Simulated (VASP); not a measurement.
# VSn3O8 (Cmmm) in VASP: single point with PBEsol+U

Aim: the single point of VSn3O8 with PBEsol+U.

Program: VASP 6.6.1. These are calculated values, not measurements. Logs are shortened: lines on timing, memory, paths and dates and some standing lists are left out, and cuts for length are marked.

## Step 1: The cell of the first run

It takes space group Cmmm (No. 65, orthorhombic). Conventional cell: a = 6.700 Å, b = 6.700 Å, c = 6.373 Å, α = 90.00°, β = 90.00°, γ = 90.00°. V (site symmetry mmm) has 6 O at 1.96 to 1.97 Å within 2.6 Å. Sn (site symmetry mmm) has 6 O at 2.06 to 2.10 Å within 2.7 Å. Sn (site symmetry mm2) has 6 O at 2.07 to 2.09 Å within 2.7 Å. Within 2.6 Å of O (site symmetry m2m) lie 1 V at 1.96 Å and 2 Sn at 2.09 Å. O (site symmetry m2m) has 3 Sn at 2.06 to 2.07 Å and 1 O at 2.58 Å within 2.7 Å. O (site symmetry m) has 1 V at 1.97 Å and 2 Sn at 2.09 to 2.10 Å and 1 O at 2.52 Å within 2.6 Å.

## Step 2: Single point, PBEsol+U, collinear spin, ferromagnetic start

Contents of INCAR:

```
PREC = Accurate
ENCUT = 520
EDIFF = 1E-7
ISMEAR = 0
SIGMA = 0.05
LREAL = F
LASPH = T
NELM = 150
ALGO = Normal
ISIF = 2
LWAVE = F
LCHARG = F
ISPIN = 2
MAGMOM = 1 0 0 0 0 0 0 0 0 0 0 0
LORBIT = 11
LMAXMIX = 4
LDAU = T
LDAUTYPE = 2
LDAUL = 2 -1 -1
LDAUU = 3 0 0
LDAUJ = 0 0 0
LDAUPRINT = 1
GGA = PS
NBANDS = 68
```

Contents of KPOINTS:

```
regular mesh
0
Gamma
  4 4 3
```

Contents of POSCAR:

```
VSn3O8
1.0
    4.7373500000      0.0000000000      0.0000000000
    0.0000000000      4.7373500000      0.0000000000
    0.0000000000      0.0000000000      6.3728000000
V Sn O
1 3 8
Direct
    0.0000000000      0.0000000000      0.0000000000
    0.0000000000      0.0000000000      0.5000000000
    0.5000000000      0.5000000000      0.2450939399
    0.5000000000      0.5000000000      0.7549060601
    0.2922349315      0.2922349315      0.0000000000
    0.3075473415      0.3075473415      0.5000000000
    0.1883256379      0.8116743621      0.2370416750
    0.1883256379      0.8116743621      0.7629583250
    0.7077650685      0.7077650685      0.0000000000
    0.6924526585      0.6924526585      0.5000000000
    0.8116743621      0.1883256379      0.2370416750
    0.8116743621      0.1883256379      0.7629583250
```

Potentials or basis: VASP PAW PBE potentials, release 64 (V_sv, Sn_d, O).

Launch:

```
> cat potpaw_PBE.64/V_sv/POTCAR potpaw_PBE.64/Sn_d/POTCAR potpaw_PBE.64/O/POTCAR > POTCAR
> mpirun -np 1 vasp_std > vasp.out
```

OUTCAR:

```text
PREC = Accurate
   ENCUT = 520
   EDIFF = 1E-7
   ISMEAR = 0
   LREAL = F
   LASPH = T
   NELM = 150
   ISIF = 2
   ISPIN = 2
   LORBIT = 11
   GGA = PS

 ion  position               nearest neighbor table
   1  0.000  0.000  0.000-   5 1.96   9 1.96   8 1.97   7 1.97  11 1.97  12 1.97   2 3.19   2 3.19

   2  0.000  0.000  0.500-   6 2.06  10 2.06   8 2.10   7 2.10  11 2.10  12 2.10   1 3.19   1 3.19
                             4 3.72   3 3.72   3 3.72   4 3.72   3 3.72   4 3.72   3 3.72   4 3.72
   3  0.500  0.500  0.245-   6 2.07  10 2.07   7 2.09  11 2.09   5 2.09   9 2.09   4 3.12   4 3.25
                             2 3.72   2 3.72   2 3.72   2 3.72
   4  0.500  0.500  0.755-   6 2.07  10 2.07   8 2.09  12 2.09   5 2.09   9 2.09   3 3.12   3 3.25
                             2 3.72   2 3.72   2 3.72   2 3.72
   5  0.292  0.292  0.000-   1 1.96   3 2.09   4 2.09
   6  0.308  0.308  0.500-   2 2.06   3 2.07   4 2.07
   7  0.188  0.812  0.237-   1 1.97   3 2.09   2 2.10
   8  0.188  0.812  0.763-   1 1.97   4 2.09   2 2.10
   9  0.708  0.708  0.000-   1 1.96   3 2.09   4 2.09
  10  0.692  0.692  0.500-   2 2.06   3 2.07   4 2.07
  11  0.812  0.188  0.237-   1 1.97   3 2.09   2 2.10
  12  0.812  0.188  0.763-   1 1.97   4 2.09   2 2.10

  LATTYP: Found a simple tetragonal cell.
 ALAT       =     4.7373500000
 C/A-ratio  =     1.3452246509

  Lattice vectors:

 A1 = (   4.7373500000,   0.0000000000,   0.0000000000)
 A2 = (   0.0000000000,   4.7373500000,   0.0000000000)
 A3 = (   0.0000000000,   0.0000000000,   6.3728000000)

Analysis of symmetry for initial positions (statically):
=====================================================================
 Subroutine PRICEL returns:
 Original cell was already a primitive cell.

 Routine SETGRP: Setting up the symmetry group for a
 simple tetragonal supercell.

 Subroutine GETGRP returns: Found  8 space group operations
 (whereof  8 operations were pure point group operations)
 out of a pool of 16 trial point group operations.

The static configuration has the point symmetry D_2h.

Analysis of symmetry for dynamics (positions and initial velocities):
=====================================================================
 Subroutine PRICEL returns:
 Original cell was already a primitive cell.

 Routine SETGRP: Setting up the symmetry group for a
 simple tetragonal supercell.

 Subroutine GETGRP returns: Found  8 space group operations
 (whereof  8 operations were pure point group operations)
 out of a pool of 16 trial point group operations.

The dynamic configuration has the point symmetry D_2h.

Analysis of structural, dynamic, and magnetic symmetry:
=====================================================================
 Subroutine PRICEL returns:
 Original cell was already a primitive cell.

 Routine SETGRP: Setting up the symmetry group for a
 simple tetragonal supercell.

 Subroutine GETGRP returns: Found  8 space group operations
 (whereof  8 operations were pure point group operations)
 out of a pool of 16 trial point group operations.

The overall configuration has the point symmetry D_2h.

 Subroutine INISYM returns: Found  8 space group operations
 (whereof  8 operations are pure point group operations),
 and found     1 'primitive' translations

----------------------------------------------------------------------------------------

                                     Primitive cell

  volume of cell :     143.0215

  direct lattice vectors                    reciprocal lattice vectors
     4.737350000  0.000000000  0.000000000     0.211088478  0.000000000  0.000000000
     0.000000000  4.737350000  0.000000000     0.000000000  0.211088478  0.000000000
     0.000000000  0.000000000  6.372800000     0.000000000  0.000000000  0.156916897

  length of vectors
     4.737350000  4.737350000  6.372800000     0.211088478  0.211088478  0.156916897

  position of ions in fractional coordinates (direct lattice)
     0.000000000  0.000000000  0.000000000
     0.000000000  0.000000000  0.500000000
     0.500000000  0.500000000  0.245093940
     0.500000000  0.500000000  0.754906060
     0.292234931  0.292234931  0.000000000
     0.307547341  0.307547341  0.500000000
     0.188325638  0.811674362  0.237041675
     0.188325638  0.811674362  0.762958325
     0.707765069  0.707765069  0.000000000
     0.692452659  0.692452659  0.500000000
     0.811674362  0.188325638  0.237041675
     0.811674362  0.188325638  0.762958325

  ion indices of the primitive-cell ions
   primitive index   ion index
                 1           1
[... 93 lines left out ...]
  volume/ion in A,a.u.               =      11.92        80.43
  Fermi-wavevector in a.u.,A,eV,Ry     =   1.467417  2.773016 29.297590  2.153312
  Thomas-Fermi vector in A             =   2.583037
   LORBIT       =     11    0 simple, 1 ext, 2 COOP (PROOUT), +10 PAW based schemes
 LDA+U is selected, type is set to LDAUTYPE =  2
   angular momentum for each species LDAUL =     2   -1   -1
   U (eV)           for each species LDAUU =   3.0  0.0  0.0
   J (eV)           for each species LDAUJ =   0.0  0.0  0.0
   GGA     = PS    functional components
   LHFCALC =     F    Hartree Fock is set to
   AEXX    =    0.0000 exact exchange contribution
   IVDW    =     0    specifies the selected vdW correction
   LEPSILON=     F    determine dielectric tensor
   LRPA    =     F    only Hartree local field effects (RPA)
 spin polarized calculation
 Gauss-broadening in eV      SIGMA  =   0.05
  energy-cutoff  :      520.00
  volume of cell :      143.02
 maximum number of plane-waves:      3896
   NGX = 17   NGY = 17   NGZ = 23

atom =   1  type =  1  l = 2

 onsite density matrix

spin component  1

  0.5198  0.0000  0.2755  0.0000 -0.0000
  0.0000  0.2332  0.0000 -0.0704  0.0000
  0.2755  0.0000  0.7233  0.0000  0.0000
  0.0000 -0.0704  0.0000  0.2332  0.0000
 -0.0000  0.0000  0.0000  0.0000  0.1683

spin component  2

  0.2087  0.0000 -0.1127  0.0000 -0.0000
  0.0000  0.1992  0.0000 -0.0761  0.0000
 -0.1127  0.0000  0.1289  0.0000  0.0000
  0.0000 -0.0761  0.0000  0.1992  0.0000
 -0.0000  0.0000  0.0000  0.0000  0.1270

 occupancies and eigenvectors

  o =  0.0492  v =  0.0000  0.0000  0.0000  0.0000  0.0000 -0.5772  0.0000 -0.8166  0.0000  0.0000      0.0000  0.0000  0.0000  0.0000  0.0000  0.0000  0.0000  0.0000  0.0000  0.0000
  o =  0.1232  v =  0.0000  0.0000  0.0000  0.0000  0.0000  0.0000 -0.7071  0.0000 -0.7071  0.0000      0.0000  0.0000  0.0000  0.0000  0.0000  0.0000  0.0000  0.0000  0.0000  0.0000
  o =  0.1270  v =  0.0000  0.0000  0.0000  0.0000  0.0000 -0.0000 -0.0000 -0.0000  0.0000 -1.0000      0.0000  0.0000  0.0000  0.0000  0.0000  0.0000  0.0000  0.0000  0.0000  0.0000
  o =  0.1628  v =  0.0000 -0.7071  0.0000 -0.7071  0.0000  0.0000  0.0000  0.0000  0.0000  0.0000      0.0000  0.0000  0.0000  0.0000  0.0000  0.0000  0.0000  0.0000  0.0000  0.0000
  o =  0.1683  v =  0.0000  0.0000 -0.0000  0.0000  1.0000  0.0000  0.0000  0.0000  0.0000  0.0000      0.0000  0.0000  0.0000  0.0000  0.0000  0.0000  0.0000  0.0000  0.0000  0.0000
  o =  0.2753  v =  0.0000  0.0000  0.0000  0.0000  0.0000  0.0000 -0.7071  0.0000  0.7071  0.0000      0.0000  0.0000  0.0000  0.0000  0.0000  0.0000  0.0000  0.0000  0.0000  0.0000
  o =  0.2883  v =  0.0000  0.0000  0.0000  0.0000  0.0000 -0.8166  0.0000  0.5772  0.0000  0.0000      0.0000  0.0000  0.0000  0.0000  0.0000  0.0000  0.0000  0.0000  0.0000  0.0000
  o =  0.3037  v =  0.0000 -0.7071  0.0000  0.7071  0.0000  0.0000  0.0000  0.0000  0.0000  0.0000      0.0000  0.0000  0.0000  0.0000  0.0000  0.0000  0.0000  0.0000  0.0000  0.0000
  o =  0.3278  v = -0.8205  0.0000  0.5716  0.0000  0.0000  0.0000  0.0000  0.0000  0.0000  0.0000      0.0000  0.0000  0.0000  0.0000  0.0000  0.0000  0.0000  0.0000  0.0000  0.0000
  o =  0.9152  v = -0.5716 -0.0000 -0.8205  0.0000 -0.0000  0.0000  0.0000  0.0000  0.0000  0.0000      0.0000  0.0000  0.0000  0.0000  0.0000  0.0000  0.0000  0.0000  0.0000  0.0000

 number of electron     102.9999992 magnetization       1.0001061

 Free energy of the ion-electron system (eV)
  ---------------------------------------------------
  ext. energy  EPLUGINS =         0.00000000
  ---------------------------------------------------
  free energy    TOTEN  =       -84.01948968 eV

  energy without entropy =      -84.01948968  energy(sigma->0) =      -84.01948968

 E-fermi :   5.5871     XC(G=0): -11.4197

 val. band max:        5.3673305392   @ k =   0.0000   0.0000   0.0000
 cond. band min:       7.1724987857   @ k =   0.0000   0.0000   0.0000
 fundamental gap:      1.8051682465
 Fermi energy:         5.5871309094

 spin component 1

 k-point     1 :       0.0000    0.0000    0.0000
  band No.  band energies     occupation
      1     -59.7292      1.00000
      2     -33.8524      1.00000
      3     -33.5525      1.00000
      4     -33.4331      1.00000
      5     -15.5871      1.00000
      6     -15.5261      1.00000
[... 913 lines left out ...]
     62      14.2506      0.00000
     63      14.4155      0.00000
 Fermi energy:         5.5871309094

 spin component 2

 k-point     1 :       0.0000    0.0000    0.0000
  band No.  band energies     occupation
      1     -58.6837      1.00000
      2     -33.3476      1.00000
      3     -32.3263      1.00000
      4     -32.0602      1.00000
      5     -15.5836      1.00000
      6     -15.5268      1.00000
[... 913 lines left out ...]
     62      14.2535      0.00000
     63      14.4229      0.00000
 [bands above 63 left out]

------------------------ aborting loop because EDIFF is reached ----------------------------------------

  FORCE on cell =-STRESS in cart. coord.  units (eV):
  Direction    XX          YY          ZZ          XY          YZ          ZX
  --------------------------------------------------------------------------------------
  -------------------------------------------------------------------------------------
  Total       -4.1454649     -4.1454649     -4.1055268     -0.0396190      0.0000000      0.0000000
  in kB      -46.4389719    -46.4389719    -45.9915707     -0.4438263      0.0000000      0.0000000
  external PRESSURE =     -46.2898382 kB  Pullay stress =       0.0000000 kB

 VOLUME and BASIS-vectors are now :
 -----------------------------------------------------------------------------
  energy-cutoff  :      520.00
  volume of cell :      143.02
      direct lattice vectors                 reciprocal lattice vectors
     4.737350000  0.000000000  0.000000000     0.211088478  0.000000000  0.000000000
     0.000000000  4.737350000  0.000000000     0.000000000  0.211088478  0.000000000
     0.000000000  0.000000000  6.372800000     0.000000000  0.000000000  0.156916897

 POSITION                                       TOTAL-FORCE (eV/Angst)
 -----------------------------------------------------------------------------------
      0.00000      0.00000      0.00000         0.000000     -0.000000     -0.000000
      0.00000      0.00000      3.18640         0.000000     -0.000000     -0.000000
      2.36868      2.36868      1.56193         0.000000     -0.000000      0.019662
      2.36868      2.36868      4.81087         0.000000     -0.000000     -0.019662
      1.38442      1.38442      0.00000         0.098584      0.098584     -0.000000
      1.45696      1.45696      3.18640        -0.024935     -0.024935     -0.000000
      0.89216      3.84519      1.51062         0.056783     -0.056783      0.051431
      0.89216      3.84519      4.86218         0.056783     -0.056783     -0.051431
      3.35293      3.35293      0.00000        -0.098584     -0.098584     -0.000000
      3.28039      3.28039      3.18640         0.024935      0.024935     -0.000000
      3.84519      0.89216      1.51062        -0.056783      0.056783      0.051431
      3.84519      0.89216      4.86218        -0.056783      0.056783     -0.051431
 -----------------------------------------------------------------------------------
    total drift:                                0.000000      0.000000      0.000000

  FREE ENERGIE OF THE ION-ELECTRON SYSTEM (eV)
  ---------------------------------------------------
  free  energy   TOTEN  =       -84.0194896808 eV

  energy  without entropy=      -84.0194896808  energy(sigma->0) =      -84.01948968

 total charge

# of ion       s       p       d       tot
------------------------------------------
    1        2.274   6.313   2.711  11.298
    2        0.899   1.047  10.344  12.290
    3        0.893   1.059  10.344  12.296
    4        0.893   1.059  10.344  12.296
    5        1.559   3.458   0.000   5.017
    6        1.557   3.477   0.000   5.034
    7        1.558   3.456   0.000   5.014
    8        1.558   3.456   0.000   5.014
    9        1.559   3.458   0.000   5.017
   10        1.557   3.477   0.000   5.034
   11        1.558   3.456   0.000   5.014
   12        1.558   3.456   0.000   5.014
--------------------------------------------------
tot         17.424  37.171  33.743  88.338

 magnetization (x)

# of ion       s       p       d       tot
------------------------------------------
    1        0.010   0.010   1.012   1.032
    2        0.017   0.008   0.001   0.026
    3        0.005   0.003   0.000   0.008
    4        0.005   0.003   0.000   0.008
    5       -0.001  -0.021   0.000  -0.022
    6        0.001   0.005   0.000   0.006
    7       -0.001  -0.019   0.000  -0.020
    8       -0.001  -0.019   0.000  -0.020
    9       -0.001  -0.021   0.000  -0.022
   10        0.001   0.005   0.000   0.006
   11       -0.001  -0.019   0.000  -0.020
   12       -0.001  -0.019   0.000  -0.020
--------------------------------------------------
tot          0.033  -0.085   1.013   0.962
```

Run time: 8 min. Hardware: 1 thread of Intel Xeon 8481C, shared host; peak memory 0.4 GiB.

Results:

- Free energy: -84.0195 eV
- Pressure: -4.6 GPa
- Largest force: 0.139 eV/Å
- Band gap on the k mesh: 1.81 eV
- Net moment: 1.00 μB per cell
- Site moments: V +1.03; Sn +0.03, +0.01 (each value once); O -0.02, +0.01 (each value once) μB
- Valence electrons inside the program's atomic spheres: V 11.30; Sn 12.29, 12.30 (each value once); O 5.02, 5.03, 5.01 (each value once)

Forces on the atoms (eV/Å):
```
V    0.000  0.000  0.000
Sn   0.000  0.000  0.000
Sn   0.000  0.000  0.020
Sn   0.000  0.000 -0.020
O    0.099  0.099  0.000
O   -0.025 -0.025  0.000
O    0.057 -0.057  0.051
O    0.057 -0.057 -0.051
O   -0.099 -0.099  0.000
O    0.025  0.025  0.000
O   -0.057  0.057  0.051
O   -0.057  0.057 -0.051
```

Levels at points of the mesh, in eV from the valence-band top:
Spin up:
```csv
k point,band 48,band 49,band 50,band 51,band 52,band 53,band 54,band 55,band 56,band 57
"(0.00, 0.00, 0.00)",-1.24,-0.73,-0.69,-0.40,0.00,1.81,2.26,2.35,3.51,4.66
"(0.50, 0.00, 0.00)",-1.02,-0.77,-0.73,-0.61,-0.09,2.04,2.12,4.13,4.16,4.44
"(0.50, 0.50, 0.00)",-0.95,-0.88,-0.77,-0.76,-0.76,2.02,2.36,2.40,4.49,4.57
```
Spin down:
```
           k point  band 49  band 50  band 51  band 52  band 53  band 54
(0.00, 0.00, 0.00)    -0.76    -0.71    -0.04     1.83     2.98     3.04
(0.50, 0.00, 0.00)    -0.75    -0.65    -0.64     2.71     2.78     3.32
(0.50, 0.50, 0.00)    -0.90    -0.82    -0.80     2.54     2.73     2.89
```

Eigenvalues of the final occupation matrices:
| site | spin | trace | eigenvalues |
| --- | --- | --- | --- |
| site 1 d | 1 | 1.88 | 0.16 0.17 0.30 0.33 0.92 |
| site 1 d | 2 | 0.86 | 0.05 0.12 0.13 0.28 0.29 |

Caveat: the cell stands under tension; the PAW data sets were made with another functional, which shifts forces and pressure a little; spin-orbit coupling is left out, which moves the levels of the heavy elements. The state reached can hang on the start; a lower one may exist.
